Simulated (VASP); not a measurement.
# ZnSe (F-43m) in VASP: further runs, part 2 of 2

VASP 6.6.1. The steps go on from the part before.

### Step 3. Vibrations by perturbation theory, LDA

This run uses another cell than the first one, of 22.60 Å³/atom.

Contents of INCAR:

```
PREC = Accurate
ENCUT = 520
EDIFF = 1E-8
ISMEAR = 0
SIGMA = 0.01
LREAL = F
LASPH = T
NELM = 80
ALGO = Normal
ISIF = 2
LWAVE = F
LCHARG = T
NBANDS = 16
IBRION = 8
NSW = 1
LEPSILON = T
```

Contents of KPOINTS:

```
regular mesh
0
Gamma
  8 8 8
```

Contents of POSCAR:

```
ZnSe
1.0
    0.0000000000      2.8271998479      2.8271998479
    2.8271998479      0.0000000000      2.8271998479
    2.8271998479      2.8271998479      0.0000000000
Zn Se
1 1
Direct
    0.0000000000      0.0000000000      0.0000000000
    0.7500000000      0.7500000000      0.7500000000
```

Potentials or basis: VASP PAW LDA potentials, release 64 (Zn, Se).

Command:

```bash
> cat potpaw_LDA.64/Zn/POTCAR potpaw_LDA.64/Se/POTCAR > POTCAR
> mpirun -np 1 vasp_std > vasp.out
```

OUTCAR:

```text
PREC = Accurate
   ENCUT = 520
   EDIFF = 1E-8
   ISMEAR = 0
   LREAL = F
   LASPH = T
   NELM = 80
   ISIF = 2
   IBRION = 8
   NSW = 1
   LEPSILON = T

 ion  position               nearest neighbor table
   1  0.000  0.000  0.000-   2 2.45   2 2.45   2 2.45   2 2.45
   2  0.750  0.750  0.750-   1 2.45   1 2.45   1 2.45   1 2.45

  LATTYP: Found a face centered cubic cell.
 ALAT       =     5.6543996958
[... 784 lines left out ...]
      0.000000  0.000000  0.000000     0.000000    0.740147    0.000000
      4.240800  4.240800  4.240800     0.000000   -0.672445    0.000000
[... 21 lines left out ...]
   6 f/i=    0.004983 THz     0.031306 2PiTHz    0.166200 cm-1     0.020606 meV
             X         Y         Z           dx          dy          dz
      0.000000  0.000000  0.000000     0.000000    0.000000   -0.672445
      4.240800  4.240800  4.240800     0.000000    0.000000   -0.740147

--------------------------------------------------------------------------------------------------------

 MACROSCOPIC STATIC DIELECTRIC TENSOR IONIC CONTRIBUTION
 ------------------------------------------------------
           3.201046    -0.000000    -0.000000
          -0.000000     3.201046     0.000000
          -0.000000     0.000000     3.201046
 ------------------------------------------------------

 ELASTIC MODULI CONTR FROM IONIC RELAXATION (kBar)
 Direction    XX          YY          ZZ          XY          YZ          ZX
 --------------------------------------------------------------------------------
 XX          -0.0000      0.0000      0.0000      0.0000     -0.0000      0.0000
 YY           0.0000     -0.0000      0.0000      0.0000      0.0000     -0.0000
 ZZ           0.0000      0.0000     -0.0000     -0.0000      0.0000      0.0000
 XY           0.0000      0.0000     -0.0000   -138.8263      0.0000      0.0000
 YZ          -0.0000      0.0000      0.0000      0.0000   -138.8263      0.0000
 ZX           0.0000     -0.0000      0.0000      0.0000      0.0000   -138.8263
 --------------------------------------------------------------------------------

 PIEZOELECTRIC TENSOR IONIC CONTR  for field in x, y, z        (C/m^2)
          XX          YY          ZZ          XY          YZ          ZX
  --------------------------------------------------------------------------------
  x    -0.00000     0.00000     0.00000     0.00000    -0.62727     0.00000
  y     0.00000    -0.00000     0.00000     0.00000     0.00000    -0.62727
  z     0.00000     0.00000    -0.00000    -0.62727     0.00000    -0.00000
```

It took 18 min on 1 thread of AMD EPYC 7R13, shared host; peak memory 0.28 GiB.

Results:

| Property | Result |
| --- | --- |
| Electronic dielectric tensor (diagonal) | 8.53 |
| Born charges (mean of the diagonal) | Zn +2.09; Se -2.09 e |
| Highest phonon frequency at Γ, LO-TO splitting left out | 203 cm⁻¹ |

Phonon frequencies in cm⁻¹ (negative: imaginary):
```csv
q point,frequencies
"(0.000, 0.000, 0.000)",0 0 0 203 203 203
```

Electronic dielectric tensor:
```
8.53 0.00 0.00
0.00 8.53 0.00
0.00 0.00 8.53
```

Born effective charge tensors (e):
atom 1, Zn
```
2.09 0.00 0.00
0.00 2.09 0.00
0.00 0.00 2.09
```
atom 2, Se
```
-2.09  0.00  0.00
 0.00 -2.09  0.00
 0.00  0.00 -2.09
```

Caveat: the cell stands under pressure or tension, which shifts response properties.

### Step 4. Elastic constants, LDA

This run uses another cell than the first one, of 19.18 Å³/atom.

Contents of INCAR:

```
ALGO     = Normal         # electronic algorithm
EDIFF    = 1E-8           # SCF threshold, eV
ENCUT    = 600            # plane-wave cutoff, eV
GGA      = CA             # functional
IBRION   = 6              # ionic algorithm
ISIF     = 3              # what is computed and relaxed
ISMEAR   = 0              # smearing method
LASPH    = True           # aspherical terms in the spheres
LCHARG   = False          # write CHGCAR
LREAL    = False          # projectors in reciprocal space
LWAVE    = False          # write WAVECAR
NBANDS   = 16             # bands
NELM     = 60             # most SCF steps
NFREE    = 2            
NSW      = 1              # ionic steps
POTIM    = 0.015          # step
PREC     = Accurate       # precision mode
SIGMA    = 0.01           # smearing width, eV
```

Contents of KPOINTS:

```
k-points
0
Gamma
  10 10 10
```

Contents of POSCAR:

```
ZnSe
1.0
    0.0000000000      2.6768317321      2.6768317321
    2.6768317321      0.0000000000      2.6768317321
    2.6768317321      2.6768317321      0.0000000000
Zn Se
1 1
Direct
    0.0000000000      0.0000000000      0.0000000000
    0.7500000000      0.7500000000      0.7500000000
```

Command:

```bash
> cat potpaw_LDA.64/Zn/POTCAR potpaw_LDA.64/Se/POTCAR > POTCAR
> mpirun -np 1 vasp_std > vasp.out
```

Wall time 13 min (1 thread of AMD EPYC 9R45 (Zen 5), shared host); peak memory 0.42 GiB.

The run converged. Its results:

```
Elastic constants C11, C12, C44                         : 142, 111, 41 GPa
Voigt bulk modulus                                      : 121 GPa
Highest phonon frequency at Γ, LO-TO splitting left out : 267 cm⁻¹
```

Phonon frequencies in cm⁻¹ (negative: imaginary):
| q point | frequencies |
| --- | --- |
| (0.000, 0.000, 0.000) | 0 0 0 267 267 267 |

Elastic tensor in Voigt notation (GPa, in the Cartesian axes of the cell as first typed):
```
142 111 111   0   0   0
111 142 111   0   0   0
111 111 142   0   0   0
  0   0   0  41   0   0
  0   0   0   0  41   0
  0   0   0   0   0  41
```

Clamped-ion elastic tensor (GPa):
```
142 111 111   0   0   0
111 142 111   0   0   0
111 111 142   0   0   0
  0   0   0 103   0   0
  0   0   0   0 103   0
  0   0   0   0   0 103
```

On the elastic constants: the cell is under a pressure of 11.6 GPa, the mean of the first three numbers on the first "in kB" line of OUTCAR. By convention, VASP's IBRION = 6 tables give the curvature of the energy in logarithmic strain, while the moduli and stability follow from the slopes of stress against strain. In a stressed cell the two differ by the pressure in the nine constants of the upper-left block (C11, C12, …, C33). So 11.6 GPa was added to those nine, and the others, such as C44, are unchanged. That makes C11 142 GPa in place of 131, and the Voigt bulk modulus 121 GPa in place of 110.

Caveat: the cell is under stress, which shifts elastic constants.

### Step 5. Vibrations by perturbation theory, LDA

This run uses another cell than the first one, of 16.15 Å³/atom.

Contents of INCAR:

```
PREC = Accurate
ENCUT = 520
EDIFF = 1E-8
ISMEAR = 0
SIGMA = 0.01
LREAL = F
LASPH = T
NELM = 60
ALGO = Normal
ISIF = 2
LWAVE = F
LCHARG = T
IBRION = 8
NSW = 1
LEPSILON = T
```

Contents of KPOINTS:

```
Automatic mesh
0
Gamma
  10 10 10
```

Contents of POSCAR:

```
ZnSe
1.0
    0.0000000000      2.5276046162      2.5276046162
    2.5276046162      0.0000000000      2.5276046162
    2.5276046162      2.5276046162      0.0000000000
Zn Se
1 1
Direct
    0.0000000000      0.0000000000      0.0000000000
    0.7500000000      0.7500000000      0.7500000000
```

Potentials or basis: VASP PAW LDA potentials, release 64 (Zn, Se).

Command:

```bash
> cat potpaw_LDA.64/Zn/POTCAR potpaw_LDA.64/Se/POTCAR > POTCAR
> mpirun -np 1 vasp_std > vasp.out
```

OUTCAR:

```text
PREC = Accurate
   ENCUT = 520
   EDIFF = 1E-8
   ISMEAR = 0
   LREAL = F
   LASPH = T
   NELM = 60
   ISIF = 2
   IBRION = 8
   NSW = 1
   LEPSILON = T

 ion  position               nearest neighbor table
   1  0.000  0.000  0.000-   2 2.19   2 2.19   2 2.19   2 2.19
   2  0.750  0.750  0.750-   1 2.19   1 2.19   1 2.19   1 2.19

  LATTYP: Found a face centered cubic cell.
 ALAT       =     5.0552092324

  Lattice vectors:

 A1 = (   0.0000000000,   2.5276046162,   2.5276046162)
 A2 = (   2.5276046162,   0.0000000000,   2.5276046162)
 A3 = (   2.5276046162,   2.5276046162,   0.0000000000)

Analysis of symmetry for initial positions (statically):
=====================================================================
 Subroutine PRICEL returns:
 Original cell was already a primitive cell.
[... 683 lines left out ...]
  z     0.00000     0.00000    -0.00000    22.38920     0.00000     0.00000

 SECOND DERIVATIVES (NOT SYMMETRIZED)
 ------------------------------------
               1X          1Y          1Z          2X          2Y          2Z
  1X   -15.679319    0.000000    0.000000   15.679319    0.000000    0.000000
  1Y     0.000000  -15.679319    0.000000    0.000000   15.679319    0.000000
  1Z     0.000000    0.000000  -15.679319    0.000000    0.000000   15.679319
  2X    15.629889    0.000000    0.000000  -15.629889    0.000000    0.000000
  2Y     0.000000   15.629889    0.000000    0.000000  -15.629889    0.000000
  2Z     0.000000    0.000000   15.629889    0.000000    0.000000  -15.629889

 Eigenvectors and eigenvalues of the dynamical matrix
 ----------------------------------------------------

   1 f  =   10.343161 THz    64.987997 2PiTHz  345.010714 cm-1    42.775858 meV
             X         Y         Z           dx          dy          dz
      0.000000  0.000000  0.000000     0.000000    0.740126    0.000000
      3.791407  3.791407  3.791407     0.000000   -0.672469    0.000000
[... 21 lines left out ...]
   6 f/i=    0.008127 THz     0.051066 2PiTHz    0.271101 cm-1     0.033612 meV
             X         Y         Z           dx          dy          dz
      0.000000  0.000000  0.000000     0.000000    0.000000   -0.672469
      3.791407  3.791407  3.791407     0.000000    0.000000   -0.740126

--------------------------------------------------------------------------------------------------------

 MACROSCOPIC STATIC DIELECTRIC TENSOR IONIC CONTRIBUTION
 ------------------------------------------------------
           0.805577    -0.000000    -0.000000
          -0.000000     0.805577     0.000000
          -0.000000     0.000000     0.805577
 ------------------------------------------------------

 ELASTIC MODULI CONTR FROM IONIC RELAXATION (kBar)
 Direction    XX          YY          ZZ          XY          YZ          ZX
 --------------------------------------------------------------------------------
 XX          -0.0000      0.0000      0.0000     -0.0000      0.0000     -0.0000
 YY           0.0000     -0.0000      0.0000     -0.0000     -0.0000      0.0000
 ZZ           0.0000      0.0000     -0.0000      0.0000     -0.0000     -0.0000
 XY          -0.0000     -0.0000      0.0000  -1589.0277      0.0000     -0.0000
 YZ           0.0000     -0.0000     -0.0000      0.0000  -1589.0277      0.0000
 ZX          -0.0000      0.0000     -0.0000     -0.0000      0.0000  -1589.0277
 --------------------------------------------------------------------------------

 PIEZOELECTRIC TENSOR IONIC CONTR  for field in x, y, z        (C/m^2)
          XX          YY          ZZ          XY          YZ          ZX
  --------------------------------------------------------------------------------
  x     0.00000    -0.00000    -0.00000     0.00000    -1.06461     0.00000
  y    -0.00000     0.00000    -0.00000    -0.00000     0.00000    -1.06461
  z    -0.00000    -0.00000     0.00000    -1.06461     0.00000    -0.00000
```

Run time: 14 min. Hardware: 1 thread of Intel Xeon 8259CL, shared host; peak memory 0.32 GiB.

Results:

```yaml
Electronic_dielectric_tensor_diagonal: 7.34
Born_charges_mean_of_the_diagonal: Zn +1.50; Se -1.50 e
Highest_phonon_frequency_at_Γ_LO-TO_splitting_left_out: 345 cm⁻¹
```

Phonon frequencies in cm⁻¹ (negative: imaginary):
```csv
q point,frequencies
"(0.000, 0.000, 0.000)",0 0 0 345 345 345
```

Electronic dielectric tensor:
```
7.34 0.00 0.00
0.00 7.34 0.00
0.00 0.00 7.34
```

Born effective charge tensors (e):
atom 1, Zn
```
1.50 0.00 0.00
0.00 1.50 0.00
0.00 0.00 1.50
```
atom 2, Se
```
-1.50  0.00  0.00
 0.00 -1.50  0.00
 0.00  0.00 -1.50
```

Caveat: the cell stands under pressure or tension, which shifts response properties.
